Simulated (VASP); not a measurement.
# ZrB (Fm-3m) in VASP: a series of runs

ZrB is run at these levels: LDA, revPBE+D3(BJ); tasks: single point, relaxation of cell and atoms.

Program: VASP 6.6.1. These are calculated values, not measurements. Logs are shortened: lines on timing, memory, paths and dates and some standing lists are left out, and cuts for length are marked.

## Step 1: The cell of the first run

It takes space group Fm-3m (No. 225, cubic). The conventional cell has a = 4.832 Å, b = 4.832 Å, c = 4.832 Å, α = 90.00°, β = 90.00°, γ = 90.00°. Zr (site symmetry m-3m) has 6 B at 2.42 Å within 3.2 Å. Within 3.2 Å of B (site symmetry m-3m) lie 6 Zr at 2.42 Å.

## Step 2: Single point, LDA

The input, INCAR:

```
SYSTEM = ZrB
PREC = Accurate
ENCUT = 500
EDIFF = 1E-6
ISMEAR = -1
SIGMA = 0.1
LREAL = .False.
LASPH = .True.
NELM = 120
ALGO = Normal
ISIF = 2
LWAVE = .False.
LCHARG = .False.
GGA = CA
NBANDS = 14
GGA_COMPAT = .False.
```

The input, KPOINTS:

```
regular mesh
0
Gamma
  8 8 8
  0 0 0
```

The input, POSCAR:

```
ZrB
1.0
    0.0000000000      2.4161615129      2.4161615129
    2.4161615129      0.0000000000      2.4161615129
    2.4161615129      2.4161615129      0.0000000000
Zr B
1 1
Direct
    0.5000000000      0.5000000000      0.5000000000
    0.0000000000      0.0000000000      0.0000000000
```

Potentials or basis: VASP PAW LDA potentials, release 64 (Zr_sv, B).

Run with:

```console
> cat potpaw_LDA.64/Zr_sv/POTCAR potpaw_LDA.64/B/POTCAR > POTCAR
> mpirun -np 1 vasp_std > vasp.out
```

OUTCAR:

```text
SYSTEM = ZrB
   PREC = Accurate
   ENCUT = 500
   EDIFF = 1E-6
   ISMEAR = -1
   LREAL = .False.
   LASPH = .True.
   NELM = 120
   ISIF = 2
   GGA = CA

 ion  position               nearest neighbor table
   1  0.500  0.500  0.500-   2 2.42   2 2.42   2 2.42   2 2.42   2 2.42   2 2.42
   2  0.000  0.000  0.000-   1 2.42   1 2.42   1 2.42   1 2.42   1 2.42   1 2.42

  LATTYP: Found a face centered cubic cell.
 ALAT       =     4.8323230258

  Lattice vectors:

 A1 = (   0.0000000000,   2.4161615129,   2.4161615129)
 A2 = (   2.4161615129,   0.0000000000,   2.4161615129)
 A3 = (   2.4161615129,   2.4161615129,   0.0000000000)

Analysis of symmetry for initial positions (statically):
=====================================================================
 Subroutine PRICEL returns:
 Original cell was already a primitive cell.

 Routine SETGRP: Setting up the symmetry group for a
 face centered cubic supercell.

 Subroutine GETGRP returns: Found 48 space group operations
 (whereof 48 operations were pure point group operations)
 out of a pool of 48 trial point group operations.

The static configuration has the point symmetry O_h .

Analysis of symmetry for dynamics (positions and initial velocities):
=====================================================================
 Subroutine PRICEL returns:
 Original cell was already a primitive cell.

 Routine SETGRP: Setting up the symmetry group for a
 face centered cubic supercell.

 Subroutine GETGRP returns: Found 48 space group operations
 (whereof 48 operations were pure point group operations)
 out of a pool of 48 trial point group operations.

The dynamic configuration has the point symmetry O_h .

 Subroutine INISYM returns: Found 48 space group operations
 (whereof 48 operations are pure point group operations),
 and found     1 'primitive' translations

----------------------------------------------------------------------------------------

                                     Primitive cell

  volume of cell :      28.2103

  direct lattice vectors                    reciprocal lattice vectors
     0.000000000  2.416161513  2.416161513    -0.206939808  0.206939808  0.206939808
     2.416161513  0.000000000  2.416161513     0.206939808 -0.206939808  0.206939808
     2.416161513  2.416161513  0.000000000     0.206939808  0.206939808 -0.206939808

  length of vectors
     3.416968380  3.416968380  3.416968380     0.358430262  0.358430262  0.358430262

  position of ions in fractional coordinates (direct lattice)
     0.500000000  0.500000000  0.500000000
     0.000000000  0.000000000  0.000000000
[... 83 lines left out ...]
   ISIF   =      2    stress and relaxation
   ISYM   =      2    0-nonsym 1-usesym 2-fastsym
   POTIM  = 0.5000    time-step for ionic-motion
   TEBEG  =    0.0;   TEEND  =   0.0 temperature during run
   PSTRESS=    0.0 pullay stress
   NELECT =      15.0000    total number of electrons
   NUPDOWN=      -1.0000    fix difference up-down
   EMIN   =  10.00;   EMAX   =-10.00  energy-range for DOS
   EFERMI =   0.00;   METHOD = LEGACY
   ISMEAR =    -1;   SIGMA  =   0.10  broadening in eV -4-tet -1-fermi 0-gaus
   EFERMI_NEDOS =   21; number of points for ismear=-14 and -15
   IALGO  =     38    algorithm
   IMIX   =      4    mixing-type and parameters
     AMIX     =   0.40;   BMIX     =  1.00
     AMIX_MAG =   1.60;   BMIX_MAG =  1.00
  volume/ion in A,a.u.               =      14.11        95.19
  Fermi-wavevector in a.u.,A,eV,Ry     =   1.326282  2.506310 23.932983  1.759025
  Thomas-Fermi vector in A             =   2.455681
   LORBIT       =      0    0 simple, 1 ext, 2 COOP (PROOUT), +10 PAW based schemes
   GGA     = CA    functional components
   LHFCALC =     F    Hartree Fock is set to
   AEXX    =    0.0000 exact exchange contribution
   IVDW    =     0    specifies the selected vdW correction
   LEPSILON=     F    determine dielectric tensor
   LRPA    =     F    only Hartree local field effects (RPA)
 non-spin polarized calculation
  energy-cutoff  :      500.00
  volume of cell :       28.21
 maximum number of plane-waves:       725
 NGX is ok and might be reduce to    28

 number of electron      15.0000000 magnetization

 Free energy of the ion-electron system (eV)
  ---------------------------------------------------
  ext. energy  EPLUGINS =         0.00000000
  ---------------------------------------------------
  free energy    TOTEN  =       -17.53479068 eV

  energy without entropy =      -17.49356342  energy(sigma->0) =      -17.51417705

 E-fermi :   7.7739     XC(G=0): -11.8531

 val. band max:        7.7234935472   @ k =   0.5000   0.2500   0.0000
 cond. band min:       7.8229227677   @ k =   0.3750   0.2500   0.1250
 fundamental gap:      0.0994292204
 Fermi energy:         7.7739483363

 k-point     1 :       0.0000    0.0000    0.0000
  band No.  band energies     occupation
      1     -39.2535      2.00000
      2     -17.2118      2.00000
      3     -17.2118      2.00000
      4     -17.2118      2.00000
      5      -0.2692      2.00000
      6       9.4949      0.00000
      7       9.4949      0.00000
      8       9.4949      0.00000
      9      11.0276      0.00000
     10      11.0276      0.00000
     11      11.2776      0.00000
     12      11.2776      0.00000
     13      11.2776      0.00000
     14      18.6015      0.00000
[... 377 lines left out ...]
      1     -39.1680      2.00000
      2     -17.7640      2.00000
      3     -17.4515      2.00000
      4     -17.3357      2.00000
      5       3.0742      2.00000
      6       4.8736      2.00000
      7       6.7615      1.99992
      8       7.0678      1.99829
      9      12.2232      0.00000
     10      12.2924      0.00000
     11      13.7339      0.00000
     12      17.2933      0.00000
     13      17.3570      0.00000
     14      18.7461      0.00000

 [... further k-points ...]
[... 5 lines left out ...]
  --------------------------------------------------------------------------------------
  -------------------------------------------------------------------------------------
  Total        0.0591581      0.0591581      0.0591581      0.0000000      0.0000000      0.0000000
  in kB        3.3598281      3.3598281      3.3598281      0.0000000      0.0000000      0.0000000
  external PRESSURE =       3.3598281 kB  Pullay stress =       0.0000000 kB

 VOLUME and BASIS-vectors are now :
 -----------------------------------------------------------------------------
  energy-cutoff  :      500.00
  volume of cell :       28.21
      direct lattice vectors                 reciprocal lattice vectors
     0.000000000  2.416161513  2.416161513    -0.206939808  0.206939808  0.206939808
     2.416161513  0.000000000  2.416161513     0.206939808 -0.206939808  0.206939808
     2.416161513  2.416161513  0.000000000     0.206939808  0.206939808 -0.206939808

 POSITION                                       TOTAL-FORCE (eV/Angst)
 -----------------------------------------------------------------------------------
      2.41616      2.41616      2.41616        -0.000000     -0.000000     -0.000000
      0.00000      0.00000      0.00000         0.000000      0.000000      0.000000
 -----------------------------------------------------------------------------------
    total drift:                                0.000000      0.000000      0.000000

  FREE ENERGIE OF THE ION-ELECTRON SYSTEM (eV)
  ---------------------------------------------------
  free  energy   TOTEN  =       -17.5347906788 eV

  energy  without entropy=      -17.4935634230  energy(sigma->0) =      -17.51417705
```

stdout:

```text
POSCAR found type information on POSCAR ZrB
 POSCAR found :  2 types and       2 ions
 scaLAPACK will be used
 LDA part: xc-table for (Slater(with rela. corr.)+CA(PZ))
 , standard interpolation
 POSCAR, INCAR and KPOINTS ok, starting setup
 FFT: planning ... GRIDC
 FFT: planning ... GRID_SOFT
 FFT: planning ... GRID
 WAVECAR not read
 entering main loop
```

It took 11 s on 1 thread of Intel Xeon (Emerald Rapids), shared host; peak memory 0.14 GiB.

Results:

- Free energy: -17.5348 eV
- Pressure: 0.3 GPa
- Band gap on the k mesh: zero (an odd number of electrons rules out a gap without spin polarisation)

Caveat: an odd number of electrons without spin polarisation forces a metal; a magnetic or distorted state may lie lower.

## Step 3: Single point, revPBE+D3(BJ)

This run uses another cell than the first one, of 14.19 Å³/atom.

The input, INCAR:

```
PREC = Accurate ; ENCUT = 500
EDIFF = 1E-6 ; ISMEAR = -1
SIGMA = 0.1 ; LREAL = False
LASPH = True ; NELM = 120
ALGO = Normal ; ISIF = 2
LWAVE = False ; LCHARG = False
GGA = RE ; IVDW = 12
NBANDS = 14 ; GGA_COMPAT = False
```

The input, KPOINTS:

```
regular mesh
0
Gamma
  8 8 8
```

The input, POSCAR:

```
ZrB
1.0
    0.0000000000      2.4209711374      2.4209711374
    2.4209711374      0.0000000000      2.4209711374
    2.4209711374      2.4209711374      0.0000000000
Zr B
1 1
Direct
    0.5000000000      0.5000000000      0.5000000000
    0.0000000000      0.0000000000      0.0000000000
```

Potentials or basis: VASP PAW PBE potentials, release 64 (Zr_sv, B).

Run with:

```console
> cat potpaw_PBE.64/Zr_sv/POTCAR potpaw_PBE.64/B/POTCAR > POTCAR
> mpirun -np 1 vasp_std > vasp.out
```

Wall time 10 s (1 thread of Intel Xeon (Emerald Rapids), shared host); peak memory 0.17 GiB.

Results (log left out):

```yaml
Free_energy: -16.8843 eV
Pressure: 0.1 GPa
Band_gap_on_the_k_mesh: zero (an odd number of electrons rules out a gap without spin polarisation)
Dispersion_energy_per_atom: -0.737 eV
```

Levels at points of the mesh, in eV from the Fermi level:
| k point | band 5 | band 6 | band 7 | band 8 | band 9 | band 10 | band 11 | band 12 |
| --- | --- | --- | --- | --- | --- | --- | --- | --- |
| (0.00, 0.00, 0.00) | -8.18 | 1.77 | 1.77 | 1.77 | 3.23 | 3.23 | 3.50 | 3.50 |
| (0.50, 0.00, 0.00) | -4.14 | -3.92 | -1.24 | -1.24 | 5.01 | 5.01 | 6.36 | 7.62 |
| (0.50, 0.50, 0.00) | -6.25 | -0.87 | -0.74 | 2.13 | 2.13 | 4.72 | 5.98 | 5.98 |

Caveat: the PAW data sets were made with another functional, which shifts forces and pressure a little; an odd number of electrons without spin polarisation forces a metal; a magnetic or distorted state may lie lower.

## Step 4: Relaxation of cell and atoms, revPBE+D3(BJ)

This run uses another cell than the first one, of 14.82 Å³/atom.

The input, INCAR:

```
SYSTEM = ZrB
PREC     = Accurate       ! precision mode
ENCUT    = 500            ! plane-wave cutoff, eV
EDIFF    = 1E-7           ! SCF threshold, eV
ISMEAR   = -1             ! smearing method
SIGMA    = 0.1            ! smearing width, eV
LREAL    = .FALSE.        ! projectors in reciprocal space
LASPH    = .TRUE.         ! aspherical terms in the spheres
NELM     = 120            ! most SCF steps
ALGO     = Normal         ! electronic algorithm
ISIF     = 3              ! what is computed and relaxed
LWAVE    = .FALSE.        ! write WAVECAR
LCHARG   = .FALSE.        ! write CHGCAR
GGA      = RE             ! functional
IVDW     = 12             ! dispersion correction
IBRION   = 2              ! ionic algorithm
NSW      = 50             ! ionic steps
EDIFFG   = -0.01          ! ionic threshold
GGA_COMPAT= .FALSE.      
NELMIN   = 4
```

The input, KPOINTS:

```
Automatic mesh
0
G
  8 8 8
  0 0 0
```

The input, POSCAR:

```
ZrB
1.0
    0.0000000000      2.4563210000      2.4563210000
    2.4563210000      0.0000000000      2.4563210000
    2.4563210000      2.4563210000      0.0000000000
Zr B
1 1
Direct
    0.5000000000      0.5000000000      0.5000000000
    0.0000000000      0.0000000000      0.0000000000
```

Potentials or basis: VASP PAW PBE potentials, release 64 (Zr_sv, B).

Run with:

```console
> cat potpaw_PBE.64/Zr_sv/POTCAR potpaw_PBE.64/B/POTCAR > POTCAR
> mpirun -np 1 vasp_std > vasp.out
```

OUTCAR:

```text
SYSTEM = ZrB
   PREC = Accurate
   ENCUT = 500
   EDIFF = 1E-7
   ISMEAR = -1
   LREAL = .FALSE.
   LASPH = .TRUE.
   NELM = 120
   ISIF = 3
   GGA = RE
   IVDW = 12
   IBRION = 2
   NSW = 50
   EDIFFG = -0.01
   NELMIN = 4
 IVDW          = 12

 ion  position               nearest neighbor table
   1  0.500  0.500  0.500-   2 2.46   2 2.46   2 2.46   2 2.46   2 2.46   2 2.46
   2  0.000  0.000  0.000-   1 2.46   1 2.46   1 2.46   1 2.46   1 2.46   1 2.46

  LATTYP: Found a face centered cubic cell.
 ALAT       =     4.9126420000

  Lattice vectors:

 A1 = (   0.0000000000,   2.4563210000,   2.4563210000)
 A2 = (   2.4563210000,   0.0000000000,   2.4563210000)
 A3 = (   2.4563210000,   2.4563210000,   0.0000000000)

Analysis of symmetry for initial positions (statically):
=====================================================================
 Subroutine PRICEL returns:
 Original cell was already a primitive cell.

 Routine SETGRP: Setting up the symmetry group for a
 face centered cubic supercell.

 Subroutine GETGRP returns: Found 48 space group operations
 (whereof 48 operations were pure point group operations)
 out of a pool of 48 trial point group operations.

The static configuration has the point symmetry O_h .

Analysis of symmetry for dynamics (positions and initial velocities):
[... 155 lines left out ...]
  ---------------------------------------------------
  ext. energy  EPLUGINS =         0.00000000
  ---------------------------------------------------
  free energy    TOTEN  =       -15.45038666 eV

  energy without entropy =      -15.40814599  energy(sigma->0) =      -15.42926633

------------------------ aborting loop because EDIFF is reached ----------------------------------------

 Edisp (eV)   -1.40777

 E8    (eV) :    -1.0090
[... 71 lines left out ...]
--------------------------------------- Ionic step        3  -------------------------------------------

 number of electron      15.0000000 magnetization

 Free energy of the ion-electron system (eV)
  ---------------------------------------------------
  ext. energy  EPLUGINS =         0.00000000
  ---------------------------------------------------
  free energy    TOTEN  =       -15.41253567 eV

  energy without entropy =      -15.37167787  energy(sigma->0) =      -15.39210677

 E-fermi :   7.8991     XC(G=0): -11.6047

 val. band max:        7.8428891723   @ k =   0.5000   0.2500   0.0000
 cond. band min:       7.9412498217   @ k =   0.3750   0.2500   0.1250
 fundamental gap:      0.0983606494
 Fermi energy:         7.8990896867

 k-point     1 :       0.0000    0.0000    0.0000
  band No.  band energies     occupation
      1     -39.4673      2.00000
      2     -17.2788      2.00000
      3     -17.2788      2.00000
      4     -17.2788      2.00000
      5      -0.2751      2.00000
      6       9.6667      0.00000
      7       9.6667      0.00000
      8       9.6667      0.00000
      9      11.1292      0.00000
     10      11.1292      0.00000
     11      11.3987      0.00000
[... 309 lines left out ...]
 k-point    24 :      -0.3750    0.2500    0.1250
  band No.  band energies     occupation
      1     -39.3871      2.00000
      2     -17.8061      2.00000
      3     -17.5070      2.00000
      4     -17.3968      2.00000
      5       3.0121      2.00000
      6       4.9918      2.00000
      7       6.8581      1.99994
      8       7.1905      1.99833
      9      12.3500      0.00000
     10      12.4413      0.00000
     11      13.8696      0.00000

 [... further k-points ...]

------------------------ aborting loop because EDIFF is reached ----------------------------------------

 Edisp (eV)   -1.47255

 E8    (eV) :    -1.0559
[... 25 lines left out ...]
  FREE ENERGIE OF THE ION-ELECTRON SYSTEM (eV)
  ---------------------------------------------------
  free  energy   TOTEN  =       -16.8850903796 eV

  energy  without entropy=      -16.8442325734  energy(sigma->0) =      -16.86466148

 reached required accuracy - stopping structural energy minimisation
```

CONTCAR:

```text
ZrB
   1.00000000000000
     0.0000000000000000    2.4217110731751235    2.4217110731751235
     2.4217110731751235   -0.0000000000000000    2.4217110731751235
     2.4217110731751235    2.4217110731751235    0.0000000000000000
  Zr              B
     1     1
Direct
     0.5000000000000000    0.5000000000000000    0.5000000000000000
     0.0000000000000000    0.0000000000000000    0.0000000000000000

  0.00000000E+00  0.00000000E+00  0.00000000E+00
  0.00000000E+00  0.00000000E+00  0.00000000E+00
```

Run time: 30 s. Hardware: 1 thread of Intel Xeon 8481C, shared host; peak memory 0.18 GiB.

Results:

| Property | Result |
| --- | --- |
| Free energy | -16.8851 eV |
| Relaxed volume | 14.20 Å³/atom |
| Relaxed cell | a = 3.425 Å, b = 3.425 Å, c = 3.425 Å, α = 60.00°, β = 60.00°, γ = 60.00° |
| Space group after relaxing (to 0.1 Å) | Fm-3m (No. 225) |
| Energy gained by relaxing | 13.5 meV/atom |
| Ionic steps | 3 |
| Pressure after relaxing | -0.1 GPa |
| Band gap on the k mesh | zero (an odd number of electrons rules out a gap without spin polarisation) |
| Dispersion energy per atom | -0.736 eV |

Step by step:
```tsv
step	energy change (eV)	largest force (eV/Å)	pressure (GPa)	volume (Å³)
1	0.0000	0.0000	-6.68	29.64
2	0.0084	0.0000	8.89	27.07
3	-0.0269	0.0000	-0.06	28.41
```

Final structure:
```yaml
crystal:
  lattice:
    - [0.00000, 2.42171, 2.42171]
    - [2.42171, 0.00000, 2.42171]
    - [2.42171, 2.42171, 0.00000]
  atoms:
    - { symbol: Zr, position: [0.50000, 0.50000, 0.50000] }
    - { symbol: B, position: [0.00000, 0.00000, 0.00000] }
```

Caveat: the PAW data sets were made with another functional, which shifts forces and pressure a little; an odd number of electrons without spin polarisation forces a metal; a magnetic or distorted state may lie lower.

## Step 5: The runs side by side

| task | level | potentials or basis | cell | gap on the mesh (eV) | pressure (GPa) |
| --- | --- | --- | --- | --- | --- |
| single point | LDA | VASP PAW LDA potentials, release 64 (Zr_sv, B) | a = 3.417 Å, angles 60.0°, 2 atoms | none | 0.3 |
| single point | revPBE+D3(BJ) | VASP PAW PBE potentials, release 64 (Zr_sv, B) | a = 3.424 Å, angles 60.0°, 2 atoms | none | 0.1 |
| relaxation of cell and atoms | revPBE+D3(BJ) | VASP PAW PBE potentials, release 64 (Zr_sv, B) | relaxed from a = 3.474 Å, angles 60.0°, 2 atoms | none | -0.1 |

Alike in all rows: no spin polarisation; k mesh 8 × 8 × 8; cutoff (eV) 500; smearing fermi-dirac 0.1 eV.

Caveats: an odd number of electrons without spin polarisation forces a metal; a magnetic or distorted state may lie lower; the PAW data sets were made with another functional, which shifts forces and pressure a little (at least some runs).

Absolute energies hang on the potentials; compare differences alone.

The gap in the log of VASP goes by the Fermi energy; the results here count the filled bands.